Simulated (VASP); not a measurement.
Set up this calculation in VASP 6.6.1, as the native input.

* Task: single point
* Functional: PBE
* Potentials or basis: VASP PAW PBE potentials, release 64 (Ge_d, Al, Ca_sv)
* Cutoff: 410 eV
* k mesh: 9 × 9 × 1
* Occupations: gaussian, width 0.1 eV
* Spin: no spin polarisation
* Dipole correction: yes
* Further INCAR settings: ALGO = Normal; EDIFF = 1e-06; NBANDS = 49; NELMDL = -8

The structure of CaAl4Ge4 lies in POSCAR:

```
CaAl4Ge4
1.0
    4.1759019594      0.0000000000      0.0000000000
   -2.0879509797      3.6164371805      0.0000000000
    0.0000000000      0.0000000000     30.5903690509
Ge Al Ca
4 4 1
Direct
    0.3333333333      0.6666666667      0.3269002732
    0.6666666667      0.3333333333      0.4384932127
    0.3333333333      0.6666666667      0.5620976531
    0.6666666667      0.3333333333      0.6809798785
    0.6666666667      0.3333333333      0.3523621151
    0.3333333333      0.6666666667      0.4130313614
    0.6666666667      0.3333333333      0.5944311493
    0.3333333333      0.6666666667      0.6508195887
    0.0000000000      0.0000000000      0.5016700435
```

These files were run (other wordings do the same):

INCAR

```
PREC = Accurate
ENCUT = 410
EDIFF = 1E-6
ISMEAR = 0
SIGMA = 0.1
LREAL = False
LASPH = True
NELM = 120
ALGO = Normal
ISIF = 2
LWAVE = False
LCHARG = False
LDIPOL = True
IDIPOL = 3
DIPOL = 0.5 0.5 0.502
GGA = PE
NBANDS = 49
GGA_COMPAT = False
NELMDL = -8
```

KPOINTS

```
Automatic mesh
0
Gamma
  9 9 1
```

Potentials or basis: VASP PAW PBE potentials, release 64 (Ge_d, Al, Ca_sv).

Run with:

```sh
$ cat potpaw_PBE.64/Ge_d/POTCAR potpaw_PBE.64/Al/POTCAR potpaw_PBE.64/Ca_sv/POTCAR > POTCAR
$ mpirun -np 1 vasp_std > vasp.out
```

It gave:

| Quantity | Value |
| --- | --- |
| Largest force | 0.616 eV/Å |
| Band gap on the k mesh | zero (bands 39 and 40 overlap by 1.84 eV) |

Run time: 17 min on 1 thread of AMD EPYC 7R13, on a shared host, peak memory 0.49 GiB.
